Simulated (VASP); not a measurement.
Input of a VASP 6.6.1 run:

INCAR

```
  PREC = Accurate
  ENCUT = 520
  EDIFF = 1E-7
  ISMEAR = 0
  SIGMA = 0.1
  LREAL = False
  LASPH = True
  NELM = 150
  ALGO = Normal
  ISIF = 2
  LWAVE = False
  LCHARG = False
  ISPIN = 2
  MAGMOM = 0 0 4.25 4.25 0 0
  LORBIT = 11
  LMAXMIX = 4
  GGA = PS
  NBANDS = 50
```

The input KPOINTS:

```
regular mesh
0
Gamma
  4 4 4
```

POSCAR

```
BaMnGe
1.0
    4.4181474997      0.0000000000      0.0000000000
    0.0000000000      4.4181474997      0.0000000000
    0.0000000000      0.0000000000      7.6514212352
Ba Mn Ge
2 2 2
Direct
    0.5000000000      0.0000000000      0.6718899099
    0.0000000000      0.5000000000      0.3281100901
    0.0000000000      0.0000000000      0.0000000000
    0.5000000000      0.5000000000      0.0000000000
    0.5000000000      0.0000000000      0.1609602850
    0.0000000000      0.5000000000      0.8390397150
```

Potentials or basis: VASP PAW PBE potentials, release 64 (Ba_sv, Mn_pv, Ge_d).

Launch:

```bash
$ cat potpaw_PBE.64/Ba_sv/POTCAR potpaw_PBE.64/Mn_pv/POTCAR potpaw_PBE.64/Ge_d/POTCAR > POTCAR
$ mpirun -np 1 vasp_std > vasp.out
```

Q: Predict the site moments.

A: Ba +0.04; Mn +3.31; Ge -0.10 μB.

Q: What does it give for the largest force?

A: 0.051 eV/Å.

Q: Predict the pressure.

A: 0.4 GPa.

Stress tensor (GPa, compression positive):
```
0.48 0.00 0.00
0.00 0.48 0.00
0.00 0.00 0.30
```

Caveat: the PAW data sets were made with another functional, which shifts forces and pressure a little.

The PBEsol single point behind this (6 atoms in its input) took 8.5 min of wall time on one MPI rank of Intel Xeon (Emerald Rapids). The host was shared with other jobs.
